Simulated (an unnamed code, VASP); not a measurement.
Two plane-wave programs on Pt

```
Pt
1.0
     2.78723    0.00000    0.00000
    -1.39362    2.41382    0.00000
     0.00000    0.00000    4.81282
Pt
2
Direct
  0.66667 0.33333 0.75000
  0.33333 0.66667 0.25000
```

Alike in both runs: task single point; functional LDA; k mesh 21 × 21 × 10; occupations gaussian, width 0.15 eV; no spin polarisation.

|  | VASP | unnamed code |
| --- | --- | --- |
| version | VASP 6.6.1 | unnamed code |
| potentials or method | VASP PAW LDA potentials, release 64 (Pt_sv_GW) | scalar-relativistic, plane waves, PAW |
| plane-wave cutoff (eV) | 570 | 420 |
| valence electrons in the cell | 36 | 36 |

The unnamed code gave:

| Quantity | Value |
| --- | --- |
| gap on the k mesh at the Fermi level (eV) | none |
| pressure (GPa) | -20.6 |
| traceless stress, the component that is largest in VASP (GPa) | 1.25 |

**Question.** Estimate VASP's values.

**Answer.** gap on the k mesh at the Fermi level (eV): none; pressure (GPa): -20.9; traceless stress, the component that is largest in VASP (GPa): 1.04.

The unnamed code warns that its potentials were made for another functional, while VASP's fit it. LDA's correlation is that of Perdew and Zunger in VASP and of Perdew and Wang (1992) in the unnamed code. A gap of «none» marks a metal or a gap that the smearing closes.

Spin-orbit coupling is off throughout.

Run times:

|  | VASP | unnamed code |
| --- | --- | --- |
| wall time | not given | 2.2 s |
| run on | 1 core | 2 threads |
| processor | AMD EPYC 7R43 (Zen 3) | Intel Xeon 6975P-C (Granite Rapids) |
| launch command | `mpirun -np 1 vasp_std > vasp.out` | `dft run input.yaml --threads 2 --pin off --max-ram 4096MiB --backend cpu --events-out ev --progress --plain --runs-dir out` |

Each time is that of a single run on a shared host, so it is rough. A time includes anything else that the run computed. The unnamed code was a development build. These times show the scale of the cost.
